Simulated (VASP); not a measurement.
**Si: single point with r2SCAN**

Crystal: Si.

```xyz
4
Lattice="3.8244 0.0000 0.0000 -1.9122 3.3120 0.0000 0.0000 0.0000 6.4367" Properties=species:S:1:pos:R:3 pbc="T T T"
Si    0.0000    2.2080    0.0064
Si    1.9122    1.1040    3.2247
Si    0.0000    2.2080    2.4010
Si    1.9122    1.1040    5.6193
```

This isn't the form of Si at room conditions, which is diamond.

* Program: VASP 6.6.1
* Task: single point
* Functional: r2SCAN
* Potentials or basis: VASP PAW PBE potentials, release 64 (Si)
* Cutoff: 550 eV
* k mesh: 9 × 9 × 4
* Occupations: gaussian, width 0.01 eV
* Spin: no spin polarisation

* Pressure: -1.3 GPa
* Largest force: 0.003 eV/Å
* Band gap on the k mesh: 0.74 eV (least direct gap 1.52 eV)

Forces in eV/Å, atoms in the order of the input:
```
Si   0.000  0.000 -0.003
Si   0.000  0.000 -0.003
Si   0.000  0.000  0.003
Si   0.000  0.000  0.003
```

Stress tensor (GPa, compression positive):
```
-0.21  0.00  0.00
 0.00 -0.21  0.00
 0.00  0.00 -3.43
```

Levels at points of the mesh, in eV from the valence-band top:
```csv
k point,band 5,band 6,band 7,band 8,band 9,band 10,band 11,band 12
"(0.00, 0.00, 0.00)",-1.51,-0.50,0.00,0.00,1.52,2.23,2.23,2.23
"(0.00, 0.00, 0.50)",-0.92,-0.92,-0.92,-0.92,2.24,2.24,3.23,3.23
```

Run time: 2.9 min on 1 thread of Intel Xeon 8481C (shared host), peak memory 0.21 GiB.

Caveat: the PAW data sets were made with another functional, which shifts forces and pressure a little. A k mesh can miss the band edges.
